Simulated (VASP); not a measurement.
Set up this calculation in VASP 6.6.1, as the native input.

- Task: relaxation of cell and atoms
- Functional: PBE
- Potentials or basis: VASP PAW PBE potentials, release 64 (Hf_pv)
- Cutoff: 600 eV
- k mesh: 6 × 6 × 2
- Occupations: gaussian, width 0.1 eV
- Spin: no spin polarisation
- Dipole correction: no
- Further INCAR settings: ALGO = Fast; EDIFF = 1e-07; IBRION = 2; EDIFFG = -0.04; NSW = 90; ISIF = 3

The structure of Hf lies in POSCAR:

```
Hf
1.0
    3.4397864804      0.0000000000      0.0000000000
   -1.7198932402      2.9789424756      0.0000000000
    0.0000000000      0.0000000000      9.3685241541
Hf
4
Direct
    0.0000000000      0.0000000000      0.2500000000
    0.0000000000      0.0000000000      0.7500000000
    0.3333333333      0.6666666667      0.7500000000
    0.6666666667      0.3333333333      0.2500000000
```

One way to write it, as run:

INCAR

```
SYSTEM = Hf
ALGO = Fast ; EDIFF = 1E-7
EDIFFG = -0.04 ; ENCUT = 600
GGA = PE ; IBRION = 2
ISIF = 3 ; ISMEAR = 0
LASPH = .True. ; LCHARG = .False.
LREAL = .False. ; LWAVE = .False.
NELM = 100 ; NSW = 90
PREC = Accurate ; SIGMA = 0.1
```

KPOINTS

```
k-points
0
Gamma
  6 6 2
  0 0 0
```

Potentials or basis: VASP PAW PBE potentials, release 64 (Hf_pv).

Launch:

```bash
$ cat potpaw_PBE.64/Hf_pv/POTCAR > POTCAR
$ mpirun -np 1 vasp_std > vasp.out
```

It gave:

| Quantity | Value |
| --- | --- |
| Relaxed volume | 26.27 Å³/atom |
| Relaxed cell | a = 4.979 Å, b = 4.979 Å, c = 4.893 Å, α = 90.00°, β = 90.00°, γ = 120.00° |
| Space group after relaxing (to 0.1 Å) | P6_3/mmc (No. 194) |
| Pressure after relaxing | 0.0 GPa |
| Band gap on the k mesh | zero (bands 20 and 21 overlap by 0.91 eV) |

Caveat: a cell axis changed by over 15 % at a fixed basis, so the end point is rough; spin-orbit coupling is left out, which moves the levels of the heavy elements.

It took 18 min on 1 thread of Intel(R) Xeon(R) 6975P-C (Granite Rapids) (shared host), peak memory 0.27 GiB.
